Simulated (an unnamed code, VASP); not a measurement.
## Two plane-wave programs on SiTeS

```
Si Te S
1.0
     3.13006    0.00000    0.00000
     0.00000    3.13006    0.00000
     0.00000    0.00000    8.01291
Si Te S
1 1 1
Direct
  0.00000 0.00000 0.69736
  0.50000 0.50000 0.04583
  0.50000 0.50000 0.56690
```

Alike in both runs: functional PBE; k mesh 6 × 6 × 4; occupations gaussian, width 0.1 eV; no spin polarisation.

The unnamed code relaxed the structure, and its values are those at the end. VASP's run is a single point on that final structure, the one shown.

```csv
,VASP,unnamed code
version,VASP 6.6.1,unnamed code
potentials or method,"VASP PAW PBE potentials, release 64 (Si, Te, S)","scalar-relativistic, plane waves, PAW"
plane-wave cutoff (eV),520,420
valence electrons in the cell,16,26
```

The unnamed code gave:

| Property | Result |
| --- | --- |
| gap on the k mesh at the Fermi level (eV) | none |
| pressure (GPa) | 0.1 |
| rms of the force components (eV/Å) | 0.001 |

What did VASP give for the same quantities?

gap on the k mesh at the Fermi level (eV): none; pressure (GPa): 0.0; rms of the force components (eV/Å): 0.005.

A gap of «none» marks a metal or a gap that the smearing closes. VASP's potentials hold 16 valence electrons a cell and the unnamed code's 26, so a difference there can come from the potentials and not from the codes.

Spin-orbit coupling is off throughout.

How long it took:

- unnamed code: 108 s of wall time on 1 thread of an Intel Xeon at 2.5 GHz (Skylake/Cascade Lake), started by `dft run input.yaml --threads 1 --pin off --max-ram 2560MiB --backend cpu --events-out ev --progress --plain --runs-dir out`.

Each run was timed once on a host shared with other jobs, which can slow it. The unnamed code's time covers its whole relaxation, of 13 steps. The unnamed code was a development build.
